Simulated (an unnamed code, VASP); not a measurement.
## As in VASP and in the unnamed code

```
CELL_PARAMETERS angstrom
1.82336 1.05272 3.43348
-1.82336 1.05272 3.43348
0.00000 -2.10543 3.43348
ATOMIC_POSITIONS crystal
As 0.22754 0.22754 0.22754
As 0.77246 0.77246 0.77246
```

Change from the starting cell: strain -0.030 along x and y, -0.015 along z, atoms carried along.

Alike in both runs: task single point; functional PBEsol; k mesh 18 × 18 × 18; occupations gaussian, width 0.15 eV; no spin polarisation.

```csv
,VASP,unnamed code
version,VASP 6.6.1,unnamed code
potentials or method,"VASP PAW PBE potentials, release 64 (As)","scalar-relativistic, plane waves, PAW"
plane-wave cutoff (eV),520,420
valence electrons in the cell,10,30
```

|  | VASP | unnamed code | unnamed code less VASP |
| --- | --- | --- | --- |
| gap on the k mesh at the Fermi level (eV) | none | none | - |
| pressure (GPa) | 8.0 | 7.3 | -0.63 |
| traceless stress, the component that is largest in VASP (GPa) | -2.47 | -2.33 | +0.144 |
| rms of the force components (eV/Å) | 0.471 | 0.418 | -0.0527 |

VASP's potentials were made for PBE, not for PBEsol. Atom by atom the forces differ by 0.053 eV/Å (rms over components). A gap of «none» marks a metal or a gap that the smearing closes. VASP's potentials hold 10 valence electrons a cell and the unnamed code's 30, so a difference there can come from the potentials and not from the codes.

Time and hardware:

|  | VASP | unnamed code |
| --- | --- | --- |
| wall time | not given | 18 s |
| run on | 1 core | 1 thread |
| processor | Intel Xeon 6975P-C (Granite Rapids) | Arm Neoverse V2 |
| launch command | `mpirun -np 1 vasp_std > vasp.out` | `dft run input.yaml --threads 1 --pin off --max-ram 2560MiB --backend cpu --events-out ev --progress --plain --runs-dir out` |

Each run was timed once on a shared host, so it is rough. A run may also have computed things that aren't shown. The unnamed code was a development build. These times show the scale of the cost.
